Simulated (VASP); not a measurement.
# NaAl3O (Pm-3m) in VASP: further runs

Runs on NaAl3O. Level: PBE. Tasks: single point.

Everything below comes from runs of VASP 6.6.1. Logs are shortened: lines on timing, memory, paths and dates and some standing lists are left out, and cuts for length are marked.

**1. The cell of the first run**

The structure is cubic, space group Pm-3m (No. 221). The conventional cell has a = 4.007 Å, b = 4.007 Å, c = 4.007 Å, α = 90.00°, β = 90.00°, γ = 90.00°. Within 3.7 Å of Na (site symmetry m-3m) lie 12 Al at 2.83 Å and 8 O at 3.47 Å. Within 2.7 Å of Al (site symmetry 4/mmm) lie 2 O at 2.00 Å. O (site symmetry m-3m) has 6 Al at 2.00 Å within 2.7 Å.

The cell was generated, and may not be a known phase.

**2. Single point, PBE**

INCAR

```
PREC = Accurate
ENCUT = 600
EDIFF = 1E-6
ISMEAR = 0
SIGMA = 0.1
LREAL = F
LASPH = T
NELM = 120
ALGO = Normal
ISIF = 2
LWAVE = F
LCHARG = F
GGA = PE
NBANDS = 19
GGA_COMPAT = F
```

KPOINTS

```
Automatic mesh
0
Gamma
  4 4 4
```

POSCAR

```
NaAl3O
1.0
    4.0072107400      0.0000000000      0.0000000000
    0.0000000000      4.0072107400      0.0000000000
    0.0000000000      0.0000000000      4.0072107400
Na Al O
1 3 1
Direct
    0.0000000000      0.0000000000      0.0000000000
    0.0000000000      0.5000000000      0.5000000000
    0.5000000000      0.0000000000      0.5000000000
    0.5000000000      0.5000000000      0.0000000000
    0.5000000000      0.5000000000      0.5000000000
```

Potentials or basis: VASP PAW PBE potentials, release 64 (Na_pv, Al, O).

Launch:

```bash
$ cat potpaw_PBE.64/Na_pv/POTCAR potpaw_PBE.64/Al/POTCAR potpaw_PBE.64/O/POTCAR > POTCAR
$ mpirun -np 1 vasp_std > vasp.out
```

OUTCAR:

```text
PREC = Accurate
   ENCUT = 600
   EDIFF = 1E-6
   ISMEAR = 0
   LREAL = F
   LASPH = T
   NELM = 120
   ISIF = 2
   GGA = PE

 ion  position               nearest neighbor table
   1  0.000  0.000  0.000-   2 2.83   3 2.83   4 2.83   2 2.83   3 2.83   2 2.83   4 2.83   2 2.83
                             3 2.83   4 2.83   3 2.83   4 2.83
   2  0.000  0.500  0.500-   5 2.00   5 2.00   4 2.83   1 2.83   1 2.83   4 2.83   1 2.83   3 2.83
                             1 2.83   3 2.83   4 2.83   3 2.83   4 2.83   3 2.83
   3  0.500  0.000  0.500-   5 2.00   5 2.00   4 2.83   1 2.83   1 2.83   4 2.83   2 2.83   4 2.83
                             2 2.83   4 2.83   1 2.83   2 2.83   1 2.83   2 2.83
   4  0.500  0.500  0.000-   5 2.00   5 2.00   3 2.83   1 2.83   2 2.83   3 2.83   2 2.83   1 2.83
                             3 2.83   3 2.83   1 2.83   2 2.83   2 2.83   1 2.83
   5  0.500  0.500  0.500-   2 2.00   3 2.00   4 2.00   4 2.00   3 2.00   2 2.00

  LATTYP: Found a simple cubic cell.
 ALAT       =     4.0072107400

  Lattice vectors:

 A1 = (   4.0072107400,   0.0000000000,   0.0000000000)
 A2 = (   0.0000000000,   4.0072107400,   0.0000000000)
 A3 = (   0.0000000000,   0.0000000000,   4.0072107400)

Analysis of symmetry for initial positions (statically):
=====================================================================
 Subroutine PRICEL returns:
 Original cell was already a primitive cell.

 Routine SETGRP: Setting up the symmetry group for a
 simple cubic supercell.

 Subroutine GETGRP returns: Found 48 space group operations
 (whereof 48 operations were pure point group operations)
 out of a pool of 48 trial point group operations.

The static configuration has the point symmetry O_h .

Analysis of symmetry for dynamics (positions and initial velocities):
=====================================================================
 Subroutine PRICEL returns:
 Original cell was already a primitive cell.

 Routine SETGRP: Setting up the symmetry group for a
 simple cubic supercell.

 Subroutine GETGRP returns: Found 48 space group operations
 (whereof 48 operations were pure point group operations)
 out of a pool of 48 trial point group operations.

The dynamic configuration has the point symmetry O_h .

 Subroutine INISYM returns: Found 48 space group operations
 (whereof 48 operations are pure point group operations),
 and found     1 'primitive' translations

[... 85 lines left out ...]
   EDIFF  = 0.1E-05   stopping-criterion for ELM
   LREAL  =      F    real-space projection
   EDIFFG = 0.1E-04   stopping-criterion for IOM
   NSW    =      0    number of steps for IOM
   IBRION =     -1    ionic relax: 0-MD 1-quasi-New 2-CG
   NFREE  =      0    steps in history (QN), initial steepest desc. (CG)
   ISIF   =      2    stress and relaxation
   ISYM   =      2    0-nonsym 1-usesym 2-fastsym
   POTIM  = 0.5000    time-step for ionic-motion
   TEBEG  =    0.0;   TEEND  =   0.0 temperature during run
   PSTRESS=    0.0 pullay stress
   NELECT =      22.0000    total number of electrons
   NUPDOWN=      -1.0000    fix difference up-down
   EMIN   =  10.00;   EMAX   =-10.00  energy-range for DOS
   EFERMI =   0.00;   METHOD = LEGACY
   ISMEAR =     0;   SIGMA  =   0.10  broadening in eV -4-tet -1-fermi 0-gaus
   EFERMI_NEDOS =   21; number of points for ismear=-14 and -15
   IALGO  =     38    algorithm
   IMIX   =      4    mixing-type and parameters
     AMIX     =   0.40;   BMIX     =  1.00
     AMIX_MAG =   1.60;   BMIX_MAG =  1.00
  volume/ion in A,a.u.               =      12.87        86.85
  Fermi-wavevector in a.u.,A,eV,Ry     =   1.144740  2.163245 17.829479  1.310430
  Thomas-Fermi vector in A             =   2.281431
   LORBIT       =      0    0 simple, 1 ext, 2 COOP (PROOUT), +10 PAW based schemes
   GGA     = PE    functional components
   LHFCALC =     F    Hartree Fock is set to
   AEXX    =    0.0000 exact exchange contribution
   IVDW    =     0    specifies the selected vdW correction
   LEPSILON=     F    determine dielectric tensor
   LRPA    =     F    only Hartree local field effects (RPA)
 non-spin polarized calculation
 Gauss-broadening in eV      SIGMA  =   0.10
  energy-cutoff  :      600.00
  volume of cell :       64.35
 maximum number of plane-waves:      2176
   NGX = 17   NGY = 17   NGZ = 17

 number of electron      21.9999984 magnetization

 Free energy of the ion-electron system (eV)
  ---------------------------------------------------
  ext. energy  EPLUGINS =         0.00000000
  ---------------------------------------------------
  free energy    TOTEN  =       -16.66919296 eV

  energy without entropy =      -16.65514555  energy(sigma->0) =      -16.66216926

 E-fermi :   8.5508     XC(G=0): -10.6087

 val. band max:        8.4949746603   @ k =   0.5000   0.2500   0.2500
 cond. band min:       8.6289401729   @ k =   0.5000   0.5000   0.2500
 fundamental gap:      0.1339655126
 Fermi energy:         8.5508119122

 k-point     1 :       0.0000    0.0000    0.0000
  band No.  band energies     occupation
      1     -15.4214      2.00000
      2     -15.4214      2.00000
      3     -15.4214      2.00000
      4     -14.0706      2.00000
      5      -0.3239      2.00000
      6      -0.3239      2.00000
[... 197 lines left out ...]
      6      -1.1841      2.00000
[... 11 lines left out ...]
     18      19.3907      0.00000
     19      19.3908      0.00000

------------------------ aborting loop because EDIFF is reached ----------------------------------------

  FORCE on cell =-STRESS in cart. coord.  units (eV):
  Direction    XX          YY          ZZ          XY          YZ          ZX
  --------------------------------------------------------------------------------------
  -------------------------------------------------------------------------------------
  Total       11.9797459     11.9797459     11.9797459      0.0000000      0.0000000     -0.0000000
  in kB      298.2851557    298.2851557    298.2851557      0.0000000      0.0000000     -0.0000000
  external PRESSURE =     298.2851557 kB  Pullay stress =       0.0000000 kB

 VOLUME and BASIS-vectors are now :
 -----------------------------------------------------------------------------
  energy-cutoff  :      600.00
  volume of cell :       64.35
      direct lattice vectors                 reciprocal lattice vectors
     4.007210740  0.000000000  0.000000000     0.249550140  0.000000000  0.000000000
     0.000000000  4.007210740  0.000000000     0.000000000  0.249550140  0.000000000
     0.000000000  0.000000000  4.007210740     0.000000000  0.000000000  0.249550140

 POSITION                                       TOTAL-FORCE (eV/Angst)
 -----------------------------------------------------------------------------------
      0.00000      0.00000      0.00000         0.000000      0.000000      0.000000
      0.00000      2.00361      2.00361         0.000000      0.000000      0.000000
      2.00361      0.00000      2.00361         0.000000      0.000000      0.000000
      2.00361      2.00361      0.00000         0.000000      0.000000      0.000000
      2.00361      2.00361      2.00361         0.000000      0.000000      0.000000
 -----------------------------------------------------------------------------------
    total drift:                                0.000000      0.000000     -0.000000

  FREE ENERGIE OF THE ION-ELECTRON SYSTEM (eV)
  ---------------------------------------------------
  free  energy   TOTEN  =       -16.6691929586 eV

  energy  without entropy=      -16.6551455541  energy(sigma->0) =      -16.66216926
```

Wall time 12 s (1 thread of Intel Xeon 8481C, shared host); peak memory 0.18 GiB.

Results:

```yaml
Free_energy: -16.6692 eV
Pressure: 29.8 GPa
Band_gap_on_the_k_mesh: zero (bands 11 and 12 overlap by 1.12 eV)
```

Caveat: the k points lie up to 0.39 Å⁻¹ apart, too coarse for converged energies and pressures of a metal.

**3. Single point, PBE, collinear spin, ferromagnetic start**

This run uses another cell than the first one, of 17.32 Å³/atom.

INCAR

```
SYSTEM = NaAl3O
PREC     = Accurate       ! precision mode
ENCUT    = 600            ! plane-wave cutoff, eV
EDIFF    = 1E-6           ! SCF threshold, eV
ISMEAR   = 0              ! smearing method
SIGMA    = 0.1            ! smearing width, eV
LREAL    = .FALSE.        ! projectors in reciprocal space
LASPH    = .TRUE.         ! aspherical terms in the spheres
NELM     = 200            ! most SCF steps
ALGO     = Normal         ! electronic algorithm
ISIF     = 2              ! what is computed and relaxed
LWAVE    = .FALSE.        ! write WAVECAR
LCHARG   = .TRUE.         ! write CHGCAR
ISPIN    = 2              ! spin polarisation
MAGMOM   = 0 0 0 0 1      ! initial moments
LORBIT   = 11             ! projections on sites
GGA      = PE             ! functional
LELF     = .TRUE.         ! ELF
LVHAR    = .TRUE.       
NBANDS   = 23             ! bands
GGA_COMPAT= .FALSE.
```

KPOINTS

```
Automatic mesh
0
G
  4 4 4
  0 0 0
```

Changes to POSCAR since step 2:

```diff
@@ -2,5 +2,5 @@
 1.0
-    4.0072107400      0.0000000000      0.0000000000
-    0.0000000000      4.0072107400      0.0000000000
-    0.0000000000      0.0000000000      4.0072107400
+    4.4238491031      0.0000000000      0.0000000000
+    0.0000000000      4.4238491031      0.0000000000
+    0.0000000000      0.0000000000      4.4238491031
 Na Al O
```

Potentials or basis: VASP PAW PBE potentials, release 64 (Na_pv, Al, O).

Launch:

```bash
$ cat potpaw_PBE.64/Na_pv/POTCAR potpaw_PBE.64/Al/POTCAR potpaw_PBE.64/O/POTCAR > POTCAR
$ mpirun -np 1 vasp_std > vasp.out
```

Run time: 50 s. Hardware: 1 thread of Intel Xeon (Emerald Rapids), shared host; peak memory 0.25 GiB.

The run converged. Its results:

- Free energy: -18.3156 eV
- Pressure: 0.2 GPa
- Band gap on the k mesh: zero (filled and empty bands overlap)
- Net moment: 0.00 μB per cell
- Valence electrons inside the program's atomic spheres: Na 6.11; Al 0.72; O 4.99

Levels at points of the mesh, in eV from the Fermi level:
Spin up:
```tsv
k point	band 9	band 10	band 11	band 12	band 13	band 14
(0.00, 0.00, 0.00)	-1.85	-1.85	0.96	0.96	0.96	4.31
(0.50, 0.00, 0.00)	-2.71	-0.67	0.70	0.70	0.84	2.27
(0.50, 0.50, 0.00)	-3.34	-1.79	-1.79	1.26	1.26	3.31
(0.50, 0.50, 0.50)	-2.62	-2.62	-0.34	-0.34	-0.34	1.05
```
Spin down:
```
           k point  band 9  band 10  band 11  band 12  band 13  band 14
(0.00, 0.00, 0.00)   -1.84    -1.84     0.97     0.97     0.97     4.32
(0.50, 0.00, 0.00)   -2.71    -0.67     0.70     0.70     0.84     2.27
(0.50, 0.50, 0.00)   -3.34    -1.79    -1.79     1.26     1.26     3.31
(0.50, 0.50, 0.50)   -2.62    -2.62    -0.33    -0.33    -0.33     1.05
```

The gap in the log of VASP goes by the Fermi energy; the results here count the filled bands.